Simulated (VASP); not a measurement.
Li2O, 3 atoms in the cell. The structure is cubic, space group Fm-3m (No. 225). Conventional cell: a = 4.625 Å, b = 4.625 Å, c = 4.625 Å, α = 90.00°, β = 90.00°, γ = 90.00°. O (site symmetry m-3m) has 8 Li at 2.00 Å within 2.7 Å. Li (site symmetry -43m) has 4 O at 2.00 Å and 6 Li at 2.31 Å within 2.7 Å. 

- Program: VASP 6.6.1
- Task: single point
- Functional: HSE06
- Potentials or basis: VASP PAW PBE potentials, release 64 (O, Li_sv)
- Cutoff: 650 eV
- k mesh: 6 × 6 × 6
- Occupations: gaussian, width 0.01 eV
- Spin: no spin polarisation
- Dipole correction: no
- Grid for exact exchange (PRECFOCK): Normal
- Further INCAR settings: ALGO = Normal; EDIFF = 1e-06; NBANDS = 13
- Share of exact exchange: 0.25
- Screening parameter: 0.2079 1/Å

Potentials or basis: VASP PAW PBE potentials, release 64 (O, Li_sv).

Run with:

```bash
$ cat potpaw_PBE.64/O/POTCAR potpaw_PBE.64/Li_sv/POTCAR > POTCAR
$ cp INCAR.step1 INCAR
$ mpirun -np 1 vasp_std > vasp.out
$ cp INCAR.step2 INCAR
$ mpirun -np 1 vasp_std > vasp.out
```

Hardware: 1 thread of Oxide Virtual Turin-like Processor, with other jobs on the host.

Problem. How long does it take, and how much memory?

Solution. It took 15 min on 1 thread of Oxide Virtual Turin-like Processor, on a shared host, peak memory 0.23 GiB. Counts: k points 16.
